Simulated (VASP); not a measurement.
FeSi:

```
CELL_PARAMETERS angstrom
4.49000 0.00000 0.00000
0.00000 4.49000 0.00000
0.00000 0.00000 4.49000
ATOMIC_POSITIONS crystal
Fe 0.13650 0.13650 0.13650
Fe 0.36350 0.86350 0.63650
Fe 0.63650 0.36350 0.86350
Fe 0.86350 0.63650 0.36350
Si 0.84260 0.84260 0.84260
Si 0.65740 0.15740 0.34260
Si 0.34260 0.65740 0.15740
Si 0.15740 0.34260 0.65740
```

```yaml
Program: VASP 6.6.1
Task: relaxation of cell and atoms
Functional: LDA
Potentials_or_basis: VASP PAW LDA potentials, release 64 (Fe, Si)
Cutoff: 600 eV
k_mesh: 8 × 8 × 8
Occupations: gaussian, width 0.02 eV
Spin: no spin polarisation
```

At the start: pressure -17.6 GPa; volume 11.31 Å³/atom.

Q: How do energy, volume and symmetry change on relaxing?

A: Over 12 steps the energy falls by 52.0 meV/atom and the volume is 10.45 Å³/atom (-7.6 %); space group P2_13 (No. 198, to 0.1 Å) before and after.

Step by step:
| step | energy change (eV) | largest force (eV/Å) | pressure (GPa) | volume (Å³) |
| --- | --- | --- | --- | --- |
| 1 | 0.0000 | 0.3395 | -17.63 | 90.52 |
| 2 | 0.4846 | 0.8089 | 36.65 | 75.17 |
| 3 | -0.4114 | 0.1523 | -0.53 | 83.85 |
| 4 | -0.4117 | 0.1466 | -0.06 | 83.70 |
| 5 | -0.4116 | 0.1457 | 0.37 | 83.57 |
| 6 | -0.4158 | 0.0500 | 0.37 | 83.53 |
| 7 | -0.4160 | 0.0264 | 0.39 | 83.52 |
| 8 | -0.4159 | 0.0036 | -0.59 | 83.81 |
| 9 | -0.4162 | 0.0128 | -0.06 | 83.65 |
| 10 | -0.4163 | 0.0069 | -0.02 | 83.63 |
| 11 | -0.4163 | 0.0032 | 0.00 | 83.62 |
| 12 | -0.4163 | 0.0024 | 0.00 | 83.62 |

Final structure:
```cif
data_structure
_symmetry_space_group_name_H-M 'P 1'
_symmetry_Int_Tables_number 1
_cell_length_a 4.3728
_cell_length_b 4.3728
_cell_length_c 4.3728
_cell_angle_alpha 90.000
_cell_angle_beta 90.000
_cell_angle_gamma 90.000
_cell_volume 83.62
loop_
_atom_site_label
_atom_site_type_symbol
_atom_site_fract_x
_atom_site_fract_y
_atom_site_fract_z
_atom_site_occupancy
Fe1 Fe 0.13717 0.13717 0.13717 1
Fe2 Fe 0.36283 0.86283 0.63717 1
Fe3 Fe 0.63717 0.36283 0.86283 1
Fe4 Fe 0.86283 0.63717 0.36283 1
Si1 Si 0.84088 0.84088 0.84088 1
Si2 Si 0.65912 0.15912 0.34088 1
Si3 Si 0.34088 0.65912 0.15912 1
Si4 Si 0.15912 0.34088 0.65912 1
```

Time and hardware: the LDA cell relaxation behind this (8 atoms in its input) took 12 min (wall time) on one MPI rank of virtual AMD Turin. Launch command: `mpirun -np 1 vasp_std > vasp.out`. The host was shared with other jobs, which can slow a run.
